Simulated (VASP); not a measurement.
# AgBr2 (Fm-3m) in VASP: single point with PBE

Aim: the single point of AgBr2 with PBE.

All numbers are computed with VASP 6.6.1; they aren't measurements. Logs are shortened: lines on timing, memory, paths and dates and some standing lists are left out, and cuts for length are marked.

## 1. The cell of the first run

It takes space group Fm-3m (No. 225, cubic). The conventional cell has a = 5.844 Å, b = 5.844 Å, c = 5.844 Å, α = 90.00°, β = 90.00°, γ = 90.00°. Within 3.3 Å of Ag (site symmetry m-3m) lie 8 Br at 2.53 Å. Within 3.3 Å of Br (site symmetry -43m) lie 4 Ag at 2.53 Å and 6 Br at 2.92 Å.

## 2. Single point, PBE, collinear spin (atoms taken out)

INCAR reads:

```
PREC = Accurate
ENCUT = 500
EDIFF = 1E-6
ISMEAR = 0
SIGMA = 0.1
LREAL = F
LASPH = T
NELM = 200
ALGO = Normal
ISIF = 2
LWAVE = F
LCHARG = F
ISPIN = 2
MAGMOM = 1 0 0
LORBIT = 11
LMAXMIX = 4
GGA = PE
NBANDS = 24
GGA_COMPAT = F
```

KPOINTS reads:

```
Automatic mesh
0
Gamma
  6 6 6
```

POSCAR reads:

```
AgBr2
1.0
    0.0000000000      2.9220016200      2.9220016200
    2.9220016200      0.0000000000      2.9220016200
    2.9220016200      2.9220016200      0.0000000000
Ag Br
1 2
Direct
    0.0000000000      0.0000000000      0.0000000000
    0.2500000000      0.2500000000      0.2500000000
    0.7500000000      0.7500000000      0.7500000000
```

Potentials or basis: VASP PAW PBE potentials, release 64 (Ag, Br).

Launch:

```console
$ cat potpaw_PBE.64/Ag/POTCAR potpaw_PBE.64/Br/POTCAR > POTCAR
$ mpirun -np 1 vasp_std > vasp.out
```

OUTCAR:

```text
PREC = Accurate
   ENCUT = 500
   EDIFF = 1E-6
   ISMEAR = 0
   LREAL = F
   LASPH = T
   NELM = 200
   ISIF = 2
   ISPIN = 2
   LORBIT = 11
   GGA = PE

 ion  position               nearest neighbor table
   1  0.000  0.000  0.000-   2 2.53   3 2.53   3 2.53   3 2.53   3 2.53   2 2.53   2 2.53   2 2.53

   2  0.250  0.250  0.250-   1 2.53   1 2.53   1 2.53   1 2.53
   3  0.750  0.750  0.750-   1 2.53   1 2.53   1 2.53   1 2.53

  LATTYP: Found a face centered cubic cell.
 ALAT       =     5.8440032400

  Lattice vectors:

 A1 = (   0.0000000000,   2.9220016200,   2.9220016200)
 A2 = (   2.9220016200,   0.0000000000,   2.9220016200)
 A3 = (   2.9220016200,   2.9220016200,   0.0000000000)

Analysis of symmetry for initial positions (statically):
=====================================================================
 Subroutine PRICEL returns:
 Original cell was already a primitive cell.

 Routine SETGRP: Setting up the symmetry group for a
 face centered cubic supercell.

 Subroutine GETGRP returns: Found 48 space group operations
 (whereof 48 operations were pure point group operations)
 out of a pool of 48 trial point group operations.

The static configuration has the point symmetry O_h .

Analysis of symmetry for dynamics (positions and initial velocities):
=====================================================================
 Subroutine PRICEL returns:
 Original cell was already a primitive cell.

 Routine SETGRP: Setting up the symmetry group for a
 face centered cubic supercell.

 Subroutine GETGRP returns: Found 48 space group operations
 (whereof 48 operations were pure point group operations)
 out of a pool of 48 trial point group operations.

The dynamic configuration has the point symmetry O_h .

Analysis of structural, dynamic, and magnetic symmetry:
=====================================================================
 Subroutine PRICEL returns:
 Original cell was already a primitive cell.

 Routine SETGRP: Setting up the symmetry group for a
 face centered cubic supercell.

 Subroutine GETGRP returns: Found 48 space group operations
 (whereof 48 operations were pure point group operations)
 out of a pool of 48 trial point group operations.

The overall configuration has the point symmetry O_h .

 Subroutine INISYM returns: Found 48 space group operations
 (whereof 48 operations are pure point group operations),
 and found     1 'primitive' translations

----------------------------------------------------------------------------------------

                                     Primitive cell

  volume of cell :      49.8966

  direct lattice vectors                    reciprocal lattice vectors
     0.000000000  2.922001620  2.922001620    -0.171115579  0.171115579  0.171115579
     2.922001620  0.000000000  2.922001620     0.171115579 -0.171115579  0.171115579
     2.922001620  2.922001620  0.000000000     0.171115579  0.171115579 -0.171115579

  length of vectors
     4.132334320  4.132334320  4.132334320     0.296380877  0.296380877  0.296380877

  position of ions in fractional coordinates (direct lattice)
     0.000000000  0.000000000  0.000000000
     0.250000000  0.250000000  0.250000000
     0.750000000  0.750000000  0.750000000

  ion indices of the primitive-cell ions
   primitive index   ion index
                 1           1
                 2           2
                 3           3

----------------------------------------------------------------------------------------

 KPOINTS: Automatic mesh

Automatic generation of k-mesh.
 Grid dimensions read from file:
 generate k-points for:    6    6    6

 Generating k-lattice:

  Cartesian coordinates                     Fractional coordinates (reciprocal lattice)
    -0.028519263  0.028519263  0.028519263     0.166666667  0.000000000  0.000000000
     0.028519263 -0.028519263  0.028519263     0.000000000  0.166666667  0.000000000
     0.028519263  0.028519263 -0.028519263     0.000000000  0.000000000  0.166666667

  Length of vectors
     0.049396813  0.049396813  0.049396813

  Shift w.r.t. Gamma in fractional coordinates (k-lattice)
     0.000000000  0.000000000  0.000000000

 Subroutine IBZKPT returns following result:
 ===========================================

 Found     16 irreducible k-points:

 Following reciprocal coordinates:
            Coordinates               Weight
  0.000000  0.000000  0.000000      1.000000
  0.166667  0.000000  0.000000      8.000000
  0.333333  0.000000  0.000000      8.000000
  0.500000  0.000000  0.000000      4.000000
  0.166667  0.166667  0.000000      6.000000
  0.333333  0.166667  0.000000     24.000000
[... 8 lines left out ...]
 -0.333333  0.333333  0.166667     24.000000
 -0.333333  0.500000  0.166667     12.000000
   k-points           NKPTS =     16   k-points in BZ     NKDIM =     16   number of bands    NBANDS=     24
   number of dos      NEDOS =    301   number of ions     NIONS =      3
   total plane-waves  NPLWV =  27000
   dimension x,y,z NGX =    30 NGY =   30 NGZ =   30
   dimension x,y,z NGXF=    60 NGYF=   60 NGZF=   60
   ions per type =               1   2
   NGX,Y,Z   is equivalent  to a cutoff of  12.07, 12.07, 12.07 a.u.
   NGXF,Y,Z  is equivalent  to a cutoff of  24.14, 24.14, 24.14 a.u.
 SYSTEM =  unknown system
   PREC   = accura    normal or accurate (medium, high low for compatibility)
   ISTART =      0    job   : 0-new  1-cont  2-samecut
   ICHARG =      2    charge: 1-file 2-atom 10-const
   ISPIN  =      2    spin polarized calculation?
   LNONCOLLINEAR =      F non collinear calculations
   LSORBIT =      F    spin-orbit coupling
   LASPH  =      T    aspherical Exc in radial PAW
   ENCUT  =  500.0 eV  36.75 Ry    6.06 a.u.   7.53  7.53  7.53*2*pi/ulx,y,z
   NELM   =    200;   NELMIN=  2; NELMDL= -5     # of ELM steps
   EDIFF  = 0.1E-05   stopping-criterion for ELM
   LREAL  =      F    real-space projection
   EDIFFG = 0.1E-04   stopping-criterion for IOM
   NSW    =      0    number of steps for IOM
   IBRION =     -1    ionic relax: 0-MD 1-quasi-New 2-CG
   NFREE  =      0    steps in history (QN), initial steepest desc. (CG)
   ISIF   =      2    stress and relaxation
   ISYM   =      2    0-nonsym 1-usesym 2-fastsym
   POTIM  = 0.5000    time-step for ionic-motion
   TEBEG  =    0.0;   TEEND  =   0.0 temperature during run
   PSTRESS=    0.0 pullay stress
   NELECT =      25.0000    total number of electrons
   NUPDOWN=      -1.0000    fix difference up-down
   EMIN   =  10.00;   EMAX   =-10.00  energy-range for DOS
   EFERMI =   0.00;   METHOD = LEGACY
   ISMEAR =     0;   SIGMA  =   0.10  broadening in eV -4-tet -1-fermi 0-gaus
   EFERMI_NEDOS =   21; number of points for ismear=-14 and -15
   IALGO  =     38    algorithm
   IMIX   =      4    mixing-type and parameters
     AMIX     =   0.40;   BMIX     =  1.00
     AMIX_MAG =   1.60;   BMIX_MAG =  1.00
  volume/ion in A,a.u.               =      16.63       112.24
  Fermi-wavevector in a.u.,A,eV,Ry     =   1.300263  2.457140 23.003134  1.690683
  Thomas-Fermi vector in A             =   2.431473
   LORBIT       =     11    0 simple, 1 ext, 2 COOP (PROOUT), +10 PAW based schemes
   GGA     = PE    functional components
   LHFCALC =     F    Hartree Fock is set to
   AEXX    =    0.0000 exact exchange contribution
   IVDW    =     0    specifies the selected vdW correction
   LEPSILON=     F    determine dielectric tensor
   LRPA    =     F    only Hartree local field effects (RPA)
 spin polarized calculation
 Gauss-broadening in eV      SIGMA  =   0.10
  energy-cutoff  :      500.00
  volume of cell :       49.90
 maximum number of plane-waves:      1303
   NGX = 15   NGY = 15   NGZ = 15

 number of electron      25.0000000 magnetization      -0.0000161

 number of electron      25.0000000 magnetization       0.0000250

 Free energy of the ion-electron system (eV)
  ---------------------------------------------------
  ext. energy  EPLUGINS =         0.00000000
  ---------------------------------------------------
  free energy    TOTEN  =        -2.24464918 eV

  energy without entropy =       -2.22712035  energy(sigma->0) =       -2.23588477

 E-fermi :   8.5191     XC(G=0): -11.5340

 val. band max:        8.5095977089   @ k =   0.5000   0.3333   0.0000
 cond. band min:       8.5225289754   @ k =   0.3333   0.3333   0.0000
 fundamental gap:      0.0129312664
 Fermi energy:         8.5190704368

 spin component 1

 k-point     1 :       0.0000    0.0000    0.0000
  band No.  band energies     occupation
      1     -10.1611      1.00000
      2      -5.8162      1.00000
      3       0.3978      1.00000
      4       0.3978      1.00000
      5       0.3978      1.00000
      6       3.3352      1.00000
[... 16 lines left out ...]
     23      28.1116      0.00000
     24      28.6073      0.00000

 k-point     2 :       0.1667    0.0000    0.0000
  band No.  band energies     occupation
      1      -9.9133      1.00000
      2      -6.2650      1.00000
      3       0.5672      1.00000
      4       0.5672      1.00000
      5       1.1096      1.00000
      6       3.2022      1.00000
[... 16 lines left out ...]
     23      25.1429      0.00000
     24      29.5332      0.00000

 k-point     3 :       0.3333    0.0000    0.0000
  band No.  band energies     occupation
      1      -9.2316      1.00000
      2      -7.2102      1.00000
      3       0.9504      1.00000
      4       0.9504      1.00000
      5       2.6315      1.00000
      6       3.0915      1.00000
[... 16 lines left out ...]
     23      23.1811      0.00000
     24      25.8538      0.00000
[... 298 lines left out ...]
 k-point    15 :      -0.3333    0.3333    0.1667
  band No.  band energies     occupation
      1      -8.1470      1.00000
      2      -8.0724      1.00000
      3       0.3451      1.00000
      4       0.3853      1.00000
      5       1.8850      1.00000
      6       2.5047      1.00000
[... 16 lines left out ...]
     23      24.1776      0.00000
     24      24.2503      0.00000

 k-point    16 :      -0.3333    0.5000    0.1667
  band No.  band energies     occupation
      1      -8.3023      1.00000
      2      -7.7801      1.00000
      3      -0.4245      1.00000
      4       0.6453      1.00000
      5       1.9746      1.00000
      6       2.5270      1.00000
[... 16 lines left out ...]
     23      22.6909      0.00000
     24      23.5487      0.00000
 Fermi energy:         8.5190704368

 spin component 2

 k-point     1 :       0.0000    0.0000    0.0000
  band No.  band energies     occupation
      1     -10.1611      1.00000
      2      -5.8161      1.00000
      3       0.3978      1.00000
      4       0.3978      1.00000
      5       0.3978      1.00000
      6       3.3351      1.00000
[... 16 lines left out ...]
     23      28.1116      0.00000
     24      28.6072      0.00000

 k-point     2 :       0.1667    0.0000    0.0000
  band No.  band energies     occupation
      1      -9.9133      1.00000
      2      -6.2649      1.00000
      3       0.5671      1.00000
      4       0.5671      1.00000
      5       1.1095      1.00000
      6       3.2021      1.00000
[... 16 lines left out ...]
     23      25.1429      0.00000
     24      29.5332      0.00000

 k-point     3 :       0.3333    0.0000    0.0000
  band No.  band energies     occupation
      1      -9.2316      1.00000
      2      -7.2102      1.00000
      3       0.9504      1.00000
      4       0.9504      1.00000
      5       2.6314      1.00000
      6       3.0915      1.00000
[... 16 lines left out ...]
     23      23.1810      0.00000
     24      25.8538      0.00000
[... 298 lines left out ...]
 k-point    15 :      -0.3333    0.3333    0.1667
  band No.  band energies     occupation
      1      -8.1470      1.00000
      2      -8.0724      1.00000
      3       0.3451      1.00000
      4       0.3853      1.00000
      5       1.8850      1.00000
      6       2.5046      1.00000
[... 16 lines left out ...]
     23      24.1776      0.00000
     24      24.2503      0.00000

 k-point    16 :      -0.3333    0.5000    0.1667
  band No.  band energies     occupation
      1      -8.3023      1.00000
      2      -7.7800      1.00000
      3      -0.4245      1.00000
      4       0.6453      1.00000
      5       1.9746      1.00000
      6       2.5269      1.00000
[... 16 lines left out ...]
     23      22.6909      0.00000
     24      23.5487      0.00000

------------------------ aborting loop because EDIFF is reached ----------------------------------------

  FORCE on cell =-STRESS in cart. coord.  units (eV):
  Direction    XX          YY          ZZ          XY          YZ          ZX
  --------------------------------------------------------------------------------------
  -------------------------------------------------------------------------------------
  Total       19.7010526     19.7010526     19.7010526      0.0000000      0.0000000      0.0000000
  in kB      632.5992316    632.5992316    632.5992316      0.0000000      0.0000000      0.0000000
  external PRESSURE =     632.5992316 kB  Pullay stress =       0.0000000 kB

 VOLUME and BASIS-vectors are now :
 -----------------------------------------------------------------------------
  energy-cutoff  :      500.00
  volume of cell :       49.90
      direct lattice vectors                 reciprocal lattice vectors
     0.000000000  2.922001620  2.922001620    -0.171115579  0.171115579  0.171115579
     2.922001620  0.000000000  2.922001620     0.171115579 -0.171115579  0.171115579
     2.922001620  2.922001620  0.000000000     0.171115579  0.171115579 -0.171115579

 POSITION                                       TOTAL-FORCE (eV/Angst)
 -----------------------------------------------------------------------------------
      0.00000      0.00000      0.00000         0.000000     -0.000000      0.000000
      1.46100      1.46100      1.46100        -0.000000     -0.000000     -0.000000
      4.38300      4.38300      4.38300         0.000000      0.000000      0.000000
 -----------------------------------------------------------------------------------
    total drift:                                0.000000     -0.000000     -0.000000

  FREE ENERGIE OF THE ION-ELECTRON SYSTEM (eV)
  ---------------------------------------------------
  free  energy   TOTEN  =        -2.2446491805 eV

  energy  without entropy=       -2.2271203497  energy(sigma->0) =       -2.23588477

 total charge

# of ion       s       p       d       tot
------------------------------------------
    1        0.373   0.458   9.334  10.165
    2        1.661   3.274   0.089   5.024
    3        1.661   3.274   0.089   5.024
--------------------------------------------------
tot          3.694   7.006   9.511  20.212

 magnetization (x)

# of ion       s       p       d       tot
------------------------------------------
    1       -0.000  -0.000  -0.000  -0.000
    2        0.000   0.000   0.000   0.000
    3        0.000   0.000   0.000   0.000
--------------------------------------------------
tot          0.000  -0.000  -0.000  -0.000
```

Run time: 58 s. Hardware: 1 thread of Intel Xeon 8481C, shared host; peak memory 0.2 GiB.

What came out:

```
Free energy                                           : -2.2446 eV
Pressure                                              : 63.3 GPa
Net moment                                            : 0.00 μB per cell
Valence electrons inside the program's atomic spheres : Ag 10.16; Br 5.02
```

Levels at points of the mesh, in eV from the Fermi level:
Spin up:
```csv
k point,band 11,band 12,band 13,band 14,band 15,band 16
"(0.00, 0.00, 0.00)",-1.30,-1.30,-1.30,3.61,3.61,3.61
"(0.50, 0.00, 0.00)",-3.65,-1.08,-1.08,6.40,6.78,8.10
"(0.50, 0.50, 0.00)",-0.07,0.53,0.53,2.21,7.35,7.61
```
Spin down:
```csv
k point,band 10,band 11,band 12,band 13,band 14,band 15,band 16,band 17
"(0.00, 0.00, 0.00)",-2.00,-1.30,-1.30,-1.30,3.61,3.61,3.61,3.86
"(0.50, 0.00, 0.00)",-4.71,-3.65,-1.08,-1.08,6.40,6.78,8.10,8.10
"(0.50, 0.50, 0.00)",-4.05,-0.07,0.53,0.53,2.21,7.35,7.61,10.32
```

Caveat: the cell differs from its parent crystal (atoms taken out); the cell stands under pressure.
